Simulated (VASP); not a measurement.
**AgI: single point with LDA**

Crystal: AgI.

```
I Ag
1.0
     0.00000    3.23650    3.23650
     3.23650    0.00000    3.23650
     3.23650    3.23650    0.00000
I Ag
1 1
Direct
  0.75000 0.75000 0.75000
  0.00000 0.00000 0.00000
```

```
Program             : VASP 6.6.1
Task                : single point
Functional          : LDA
Potentials or basis : VASP PAW LDA potentials, release 64 (I, Ag)
Cutoff              : 500 eV
k mesh              : 7 × 7 × 7
Occupations         : fermi-dirac, width 0.05 eV
Spin                : no spin polarisation
```

```yaml
Pressure: -2.1 GPa
Band_gap_on_the_k_mesh: 1.09 eV, direct
```

Levels at points of the mesh, in eV from the valence-band top:
| k point | band 5 | band 6 | band 7 | band 8 | band 9 | band 10 | band 11 | band 12 | band 13 | band 14 |
| --- | --- | --- | --- | --- | --- | --- | --- | --- | --- | --- |
| (0.00, 0.00, 0.00) | -3.17 | -3.17 | 0.00 | 0.00 | 0.00 | 1.09 | 5.61 | 5.61 | 5.61 | 8.65 |

It took 21 s on 1 thread of Intel(R) Xeon(R) Platinum 8375C CPU @ 2.90GHz (Ice Lake), with other jobs on the host, peak memory 0.18 GiB.

Caveat: spin-orbit coupling is left out, which moves the levels of the heavy elements. A hybrid or GW would open this gap; LDA tends to underestimate it.
